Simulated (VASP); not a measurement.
# Al32P31H (a cell with a defect) in VASP: single point with PBEsol

Aim: the single point of Al32P31H (a cell with a defect) with PBEsol.

All numbers are computed with VASP 6.6.1; they aren't measurements. Logs are shortened: lines on timing, memory, paths and dates and some standing lists are left out, and cuts for length are marked.

### Step 1. The cell of the first run

The cell holds a defect, 64 atoms: a = 10.940 Å, b = 10.940 Å, c = 10.940 Å, α = 90.00°, β = 90.00°, γ = 90.00°.

### Step 2. Single point, PBEsol

INCAR reads:

```
ALGO = Normal
EDIFF = 1E-6
ENCUT = 400
GGA = PS
GGA_COMPAT = F
ISIF = 2
ISMEAR = -1
ISYM = 0
LASPH = T
LCHARG = F
LREAL = Auto
LWAVE = F
NBANDS = 164
NELECT = 250.0
NELM = 120
PREC = Accurate
SIGMA = 0.05
```

KPOINTS reads:

```
Automatic mesh
0
Gamma
  1 1 1
  0.25 0.25 0.25
```

POSCAR reads:

```
Al32P31H
1.0
   10.9400000000      0.0000000000      0.0000000000
    0.0000000000     10.9400000000      0.0000000000
    0.0000000000      0.0000000000     10.9400000000
Al P H
32 31 1
Direct
    0.9985230000      0.0010500000      0.0013540000
    0.9973580000      0.9983450000      0.4992780000
    0.9973010000      0.4991050000      0.9986010000
    0.0020930000      0.4967610000      0.4970520000
    0.4985430000      0.0025800000      0.0028970000
    0.5014780000      0.9993780000      0.5000390000
    0.5015110000      0.4996720000      0.9997780000
    0.4686980000      0.4701670000      0.4704480000
    0.2488350000      0.2498210000      0.0000020000
    0.2468270000      0.2451640000      0.4986370000
    0.2472090000      0.7509300000      0.0040780000
    0.2439040000      0.7480770000      0.5011260000
    0.7486950000      0.2535780000      0.9964650000
    0.7494450000      0.2471710000      0.5011650000
    0.7497630000      0.7492090000      0.0028790000
    0.7573610000      0.7415910000      0.5088140000
    0.2488960000      0.9997170000      0.2500810000
    0.2471620000      0.0036800000      0.7514150000
    0.2468110000      0.4981930000      0.2455910000
    0.2439700000      0.5007520000      0.7484120000
    0.7487330000      0.9960030000      0.2540390000
    0.7498530000      0.0025060000      0.7495440000
    0.7495680000      0.5008030000      0.2475070000
    0.7573730000      0.5082690000      0.7421360000
    0.9982350000      0.2484760000      0.2487900000
    0.9979510000      0.2507950000      0.7508250000
    0.9979980000      0.7505950000      0.2510700000
    0.0019690000      0.7526980000      0.7529300000
    0.4985660000      0.2471790000      0.2475170000
    0.5013970000      0.2498720000      0.7502470000
    0.5013920000      0.7499110000      0.2502520000
    0.4718540000      0.7774830000      0.7777860000
    0.1247570000      0.1249150000      0.1252180000
    0.1208720000      0.1244670000      0.6247820000
    0.1208800000      0.6243380000      0.1248850000
    0.1205690000      0.6247290000      0.6251100000
    0.6267940000      0.1249930000      0.1254420000
    0.6238020000      0.1247260000      0.6253140000
    0.6238110000      0.6249380000      0.1251140000
    0.3758210000      0.3748080000      0.1235100000
    0.3704470000      0.3720970000      0.6279710000
    0.3756540000      0.8748290000      0.1267270000
    0.3706270000      0.8765970000      0.6218300000
    0.8735010000      0.3747980000      0.1244360000
    0.8746180000      0.3754840000      0.6218200000
    0.8737570000      0.8752720000      0.1261760000
    0.8745150000      0.8743230000      0.6288030000
    0.3758440000      0.1231760000      0.3751530000
    0.3756190000      0.1264290000      0.8751870000
    0.3703460000      0.6276500000      0.3724190000
    0.3707400000      0.6214490000      0.8768920000
    0.8734470000      0.1241490000      0.3751400000
    0.8737890000      0.1258600000      0.8755960000
    0.8746930000      0.6215260000      0.3757900000
    0.8744540000      0.6285660000      0.8746050000
    0.1260930000      0.3723110000      0.3727550000
    0.1237850000      0.3749150000      0.8751950000
    0.1238360000      0.8749080000      0.3751890000
    0.1261040000      0.8771260000      0.8775810000
    0.6272340000      0.3729250000      0.3732250000
    0.6260120000      0.3839640000      0.8658640000
    0.6259690000      0.8654250000      0.3844200000
    0.6275520000      0.8776550000      0.8779630000
    0.6978580000      0.6247910000      0.6250360000
```

Potentials or basis: VASP PAW PBE potentials, release 64 (Al, P, H).

Started as:

```sh
cat potpaw_PBE.64/Al/POTCAR potpaw_PBE.64/P/POTCAR potpaw_PBE.64/H/POTCAR > POTCAR
mpirun -np 1 vasp_std > vasp.out
```

OUTCAR:

```text
EDIFF = 1E-6
   ENCUT = 400
   GGA = PS
   ISIF = 2
   ISMEAR = -1
   ISYM = 0
   LASPH = T
   LREAL = Auto
   NELECT = 250.0
   NELM = 120
   PREC = Accurate

 ion  position               nearest neighbor table
   1  0.999  0.001  0.001-  33 2.36  53 2.37  59 2.37  46 2.37
   2  0.997  0.998  0.499-  52 2.36  58 2.36  34 2.37  47 2.38
   3  0.997  0.499  0.999-  44 2.36  57 2.36  35 2.37  55 2.38
   4  0.002  0.497  0.497-  56 2.35  54 2.36  45 2.36  36 2.37
   5  0.499  0.003  0.003-  37 2.36  42 2.37  49 2.37  63 2.39
   6  0.501  0.999  0.500-  38 2.36  48 2.36  62 2.37  43 2.37
   7  0.502  0.500  1.000-  39 2.36  40 2.36  61 2.37  51 2.37
   8  0.469  0.470  0.470-  60 2.30  50 2.30  41 2.30
   9  0.249  0.250  0.000-  33 2.36  57 2.37  49 2.37  40 2.37
  10  0.247  0.245  0.499-  34 2.36  56 2.36  48 2.37  41 2.40
  11  0.247  0.751  0.004-  35 2.36  59 2.36  42 2.37  51 2.40
  12  0.244  0.748  0.501-  36 2.34  58 2.36  50 2.37  43 2.38
  13  0.749  0.254  0.996-  53 2.36  44 2.36  37 2.40  61 2.42
  14  0.749  0.247  0.501-  38 2.35  52 2.36  45 2.36  60 2.37
[... 15 lines left out ...]
  30  0.501  0.250  0.750-  38 2.35  49 2.36  61 2.37  41 2.37
  31  0.501  0.750  0.250-  39 2.35  42 2.36  62 2.37  50 2.37
  32  0.472  0.777  0.778-  63 2.30  51 2.31  43 2.31
  33  0.125  0.125  0.125-  25 2.36   1 2.36  17 2.36   9 2.36
  34  0.121  0.124  0.625-  10 2.36  18 2.36   2 2.37  26 2.37
  35  0.121  0.624  0.125-  19 2.36  11 2.36   3 2.37  27 2.37
  36  0.121  0.625  0.625-  12 2.34  20 2.34  28 2.37   4 2.37
  37  0.627  0.125  0.125-  29 2.35   5 2.36  13 2.40  21 2.40
  38  0.624  0.125  0.625-  14 2.35  30 2.35  22 2.35   6 2.36
[... 23 lines left out ...]
  62  0.626  0.865  0.384-   6 2.37  31 2.37  16 2.40  21 2.42
  63  0.628  0.878  0.878-  32 2.30  22 2.37  15 2.37   5 2.39
  64  0.698  0.625  0.625-  16 1.92  24 1.92

IMPORTANT INFORMATION: All symmetrisations will be switched off!
NOSYMM: (Re-)initialisation of all symmetry stuff for point group C_1.

----------------------------------------------------------------------------------------

                                     Primitive cell

  volume of cell :    1309.3386

  direct lattice vectors                    reciprocal lattice vectors
    10.940000000  0.000000000  0.000000000     0.091407678  0.000000000  0.000000000
     0.000000000 10.940000000  0.000000000     0.000000000  0.091407678  0.000000000
     0.000000000  0.000000000 10.940000000     0.000000000  0.000000000  0.091407678

  length of vectors
    10.940000000 10.940000000 10.940000000     0.091407678  0.091407678  0.091407678

  position of ions in fractional coordinates (direct lattice)
     0.998523000  0.001050000  0.001354000
     0.997358000  0.998345000  0.499278000
     0.997301000  0.499105000  0.998601000
     0.002093000  0.496761000  0.497052000
     0.498543000  0.002580000  0.002897000
     0.501478000  0.999378000  0.500039000
[... 56 lines left out ...]
     0.627552000  0.877655000  0.877963000
     0.697858000  0.624791000  0.625036000

  ion indices of the primitive-cell ions
   primitive index   ion index
                 1           1
                 2           2
                 3           3
                 4           4
                 5           5
                 6           6
[... 56 lines left out ...]
                63          63
                64          64

----------------------------------------------------------------------------------------

 KPOINTS: Automatic mesh

Automatic generation of k-mesh.
 Grid dimensions read from file:
 generate k-points for:    1    1    1

 Generating k-lattice:

  Cartesian coordinates                     Fractional coordinates (reciprocal lattice)
     0.091407678  0.000000000  0.000000000     1.000000000  0.000000000  0.000000000
     0.000000000  0.091407678  0.000000000     0.000000000  1.000000000  0.000000000
     0.000000000  0.000000000  0.091407678     0.000000000  0.000000000  1.000000000

  Length of vectors
     0.091407678  0.091407678  0.091407678

  Shift w.r.t. Gamma in fractional coordinates (k-lattice)
     0.250000000  0.250000000  0.250000000

 Subroutine IBZKPT returns following result:
 ===========================================

 Found      4 irreducible k-points:

 Following reciprocal coordinates:
            Coordinates               Weight
  0.250000  0.250000  0.250000      2.000000
 -0.250000  0.250000  0.250000      2.000000
 -0.250000 -0.250000  0.250000      2.000000
  0.250000 -0.250000  0.250000      2.000000
   k-points           NKPTS =      4   k-points in BZ     NKDIM =      4   number of bands    NBANDS=    164
   number of dos      NEDOS =    301   number of ions     NIONS =     64
   total plane-waves  NPLWV = 373248
   dimension x,y,z NGX =    72 NGY =   72 NGZ =   72
   dimension x,y,z NGXF=   144 NGYF=  144 NGZF=  144
   ions per type =              32  31   1
   NGX,Y,Z   is equivalent  to a cutoff of  10.94, 10.94, 10.94 a.u.
   NGXF,Y,Z  is equivalent  to a cutoff of  21.88, 21.88, 21.88 a.u.
 SYSTEM =  unknown system
   PREC   = accura    normal or accurate (medium, high low for compatibility)
   ISTART =      0    job   : 0-new  1-cont  2-samecut
   ICHARG =      2    charge: 1-file 2-atom 10-const
   ISPIN  =      1    spin polarized calculation?
   LNONCOLLINEAR =      F non collinear calculations
   LSORBIT =      F    spin-orbit coupling
   LASPH  =      T    aspherical Exc in radial PAW
   ENCUT  =  400.0 eV  29.40 Ry    5.42 a.u.  17.84 17.84 17.84*2*pi/ulx,y,z
   NELM   =    120;   NELMIN=  2; NELMDL= -5     # of ELM steps
   EDIFF  = 0.1E-05   stopping-criterion for ELM
   LREAL  =      T    real-space projection
   EDIFFG = 0.1E-04   stopping-criterion for IOM
   NSW    =      0    number of steps for IOM
   IBRION =     -1    ionic relax: 0-MD 1-quasi-New 2-CG
   NFREE  =      0    steps in history (QN), initial steepest desc. (CG)
   ISIF   =      2    stress and relaxation
   ISYM   =      0    0-nonsym 1-usesym 2-fastsym
   POTIM  = 0.5000    time-step for ionic-motion
   TEBEG  =    0.0;   TEEND  =   0.0 temperature during run
   PSTRESS=    0.0 pullay stress
   NELECT =     250.0000    total number of electrons
   NUPDOWN=      -1.0000    fix difference up-down
   EMIN   =  10.00;   EMAX   =-10.00  energy-range for DOS
   EFERMI =   0.00;   METHOD = LEGACY
   ISMEAR =    -1;   SIGMA  =   0.05  broadening in eV -4-tet -1-fermi 0-gaus
   EFERMI_NEDOS =   21; number of points for ismear=-14 and -15
   IALGO  =     38    algorithm
   IMIX   =      4    mixing-type and parameters
     AMIX     =   0.40;   BMIX     =  1.00
     AMIX_MAG =   1.60;   BMIX_MAG =  1.00
  volume/ion in A,a.u.               =      20.46       138.06
  Fermi-wavevector in a.u.,A,eV,Ry     =   0.942694  1.781434 12.091122  0.888672
  Thomas-Fermi vector in A             =   2.070329
   LORBIT       =      0    0 simple, 1 ext, 2 COOP (PROOUT), +10 PAW based schemes
   GGA     = PS    functional components
   LHFCALC =     F    Hartree Fock is set to
   AEXX    =    0.0000 exact exchange contribution
   IVDW    =     0    specifies the selected vdW correction
   LEPSILON=     F    determine dielectric tensor
   LRPA    =     F    only Hartree local field effects (RPA)
 non-spin polarized calculation
  energy-cutoff  :      400.00
  volume of cell :     1309.34
 maximum number of plane-waves:     23790
   NGX = 35   NGY = 35   NGZ = 35

 number of electron     250.0000026 magnetization

 Free energy of the ion-electron system (eV)
  ---------------------------------------------------
  ext. energy  EPLUGINS =         0.00000000
  ---------------------------------------------------
  free energy    TOTEN  =      -356.53647631 eV

  energy without entropy =     -356.53647599  energy(sigma->0) =     -356.53647615

 E-fermi :   5.0023     XC(G=0):  -9.2461

 val. band max:        4.1742136265   @ k =  -0.2500   0.2500   0.2500
 cond. band min:       5.7797692091   @ k =  -0.2500  -0.2500   0.2500
 fundamental gap:      1.6055555826
 Fermi energy:         5.0023136806

 k-point     1 :       0.2500    0.2500    0.2500
  band No.  band energies     occupation
      1      -6.9333      2.00000
      2      -6.5337      2.00000
      3      -6.5030      2.00000
      4      -6.4612      2.00000
      5      -6.1408      2.00000
      6      -6.1116      2.00000
[... 129 lines left out ...]
    136       7.3745      0.00000
    137       7.4305      0.00000

 k-point     2 :      -0.2500    0.2500    0.2500
  band No.  band energies     occupation
      1      -6.9329      2.00000
      2      -6.5405      2.00000
      3      -6.5031      2.00000
      4      -6.4544      2.00000
      5      -6.1444      2.00000
      6      -6.1114      2.00000
[... 129 lines left out ...]
    136       7.3753      0.00000
    137       7.4365      0.00000

 k-point     3 :      -0.2500   -0.2500    0.2500
  band No.  band energies     occupation
      1      -6.9312      2.00000
      2      -6.5549      2.00000
      3      -6.5181      2.00000
      4      -6.4209      2.00000
      5      -6.1504      2.00000
      6      -6.1305      2.00000
[... 129 lines left out ...]
    136       7.4568      0.00000
    137       7.4592      0.00000

 k-point     4 :       0.2500   -0.2500    0.2500
  band No.  band energies     occupation
      1      -6.9312      2.00000
      2      -6.5549      2.00000
      3      -6.5180      2.00000
      4      -6.4210      2.00000
      5      -6.1503      2.00000
      6      -6.1305      2.00000
[... 129 lines left out ...]
    136       7.4567      0.00000
    137       7.4589      0.00000
 [bands above 137 left out]

------------------------ aborting loop because EDIFF is reached ----------------------------------------

  FORCE on cell =-STRESS in cart. coord.  units (eV):
  Direction    XX          YY          ZZ          XY          YZ          ZX
  --------------------------------------------------------------------------------------
  -------------------------------------------------------------------------------------
  Total      -14.4814205    -17.5618125    -17.5640183     -0.2037571      3.3961563     -0.1918718
  in kB      -17.7202474    -21.4895812    -21.4922804     -0.2493281      4.1557201     -0.2347846
  external PRESSURE =     -20.2340363 kB  Pullay stress =       0.0000000 kB

 VOLUME and BASIS-vectors are now :
 -----------------------------------------------------------------------------
  energy-cutoff  :      400.00
  volume of cell :     1309.34
      direct lattice vectors                 reciprocal lattice vectors
    10.940000000  0.000000000  0.000000000     0.091407678  0.000000000  0.000000000
     0.000000000 10.940000000  0.000000000     0.000000000  0.091407678  0.000000000
     0.000000000  0.000000000 10.940000000     0.000000000  0.000000000  0.091407678

 POSITION                                       TOTAL-FORCE (eV/Angst)
 -----------------------------------------------------------------------------------
     10.92384      0.01149      0.01481         0.006836      0.011287      0.014481
     10.91110     10.92189      5.46210         0.015656      0.019093     -0.011983
     10.91047      5.46021     10.92469         0.017784     -0.021844      0.021386
      0.02290      5.43457      5.43775        -0.008433      0.008996      0.012463
      5.45406      0.02823      0.03169        -0.016173      0.026184      0.026381
      5.48617     10.93320      5.47043         0.006482      0.002636     -0.001654
[... 56 lines left out ...]
      6.86542      9.60155      9.60492        -0.002657     -0.037701     -0.037229
      7.63457      6.83521      6.83789         0.001991      0.006719      0.011089
 -----------------------------------------------------------------------------------
    total drift:                                0.006139      0.000566     -0.000587

  FREE ENERGIE OF THE ION-ELECTRON SYSTEM (eV)
  ---------------------------------------------------
  free  energy   TOTEN  =      -356.5364763135 eV

  energy  without entropy=     -356.5364759855  energy(sigma->0) =     -356.53647615
```

It took 15 min on 1 thread of AMD EPYC 7R43 (Zen 3), shared host; peak memory 0.9 GiB.

Results:

```
Free energy   : -356.5365 eV
Largest force : 0.062 eV/Å
```

Forces in eV/Å, atoms in the order of the input:
```
Al   0.007  0.011  0.014
Al   0.016  0.019 -0.012
Al   0.018 -0.022  0.021
Al  -0.008  0.009  0.012
Al  -0.016  0.026  0.026
Al   0.006  0.003 -0.002
Al   0.007 -0.002  0.000
Al   0.046  0.029  0.030
Al   0.013  0.012  0.018
Al   0.016  0.011 -0.006
Al   0.012 -0.001  0.007
Al   0.011  0.017  0.008
Al  -0.017  0.017  0.004
Al   0.017  0.015  0.008
Al   0.013  0.007  0.030
Al   0.000 -0.016 -0.033
Al   0.013  0.016  0.013
Al   0.011  0.008 -0.002
Al   0.014 -0.006  0.009
Al   0.010  0.010  0.016
Al  -0.023  0.005  0.017
Al   0.011  0.032  0.006
Al   0.014  0.009  0.015
Al   0.003 -0.024 -0.022
Al   0.010  0.009  0.011
Al   0.001  0.013  0.006
Al  -0.001 -0.001  0.015
Al   0.026  0.006  0.012
Al   0.007  0.013  0.013
Al   0.014  0.015  0.009
Al   0.013  0.007  0.014
Al  -0.041  0.017  0.016
P   -0.013 -0.011 -0.012
P   -0.010 -0.017  0.035
P   -0.010  0.042 -0.019
P   -0.011 -0.006 -0.007
P    0.031 -0.025 -0.026
P   -0.013 -0.020 -0.006
P   -0.012 -0.005 -0.017
P   -0.016 -0.007 -0.013
P   -0.030 -0.025  0.038
P   -0.012 -0.019 -0.013
P    0.015  0.002  0.005
P   -0.008 -0.009 -0.012
P   -0.013  0.003 -0.010
P   -0.007 -0.020 -0.020
P   -0.011 -0.017  0.006
P   -0.017 -0.014 -0.005
P   -0.012 -0.014 -0.018
P   -0.026  0.039 -0.024
P    0.012  0.006  0.005
P   -0.008 -0.009 -0.011
P   -0.010 -0.018 -0.021
P   -0.016 -0.005  0.003
P   -0.010  0.010 -0.018
P   -0.012 -0.007 -0.009
P   -0.012 -0.014 -0.014
P   -0.009 -0.014 -0.014
P   -0.013 -0.016 -0.018
P    0.018 -0.037 -0.037
P    0.002 -0.006  0.003
P    0.011  0.000 -0.003
P   -0.003 -0.038 -0.037
H    0.002  0.007  0.011
```

Caveat: the cell carries a net charge on a neutralising background, which shifts energy and pressure; the cell is charged against a uniform background, so pressure and absolute levels hang on convention; the PAW data sets were made with another functional, which shifts forces and pressure a little.
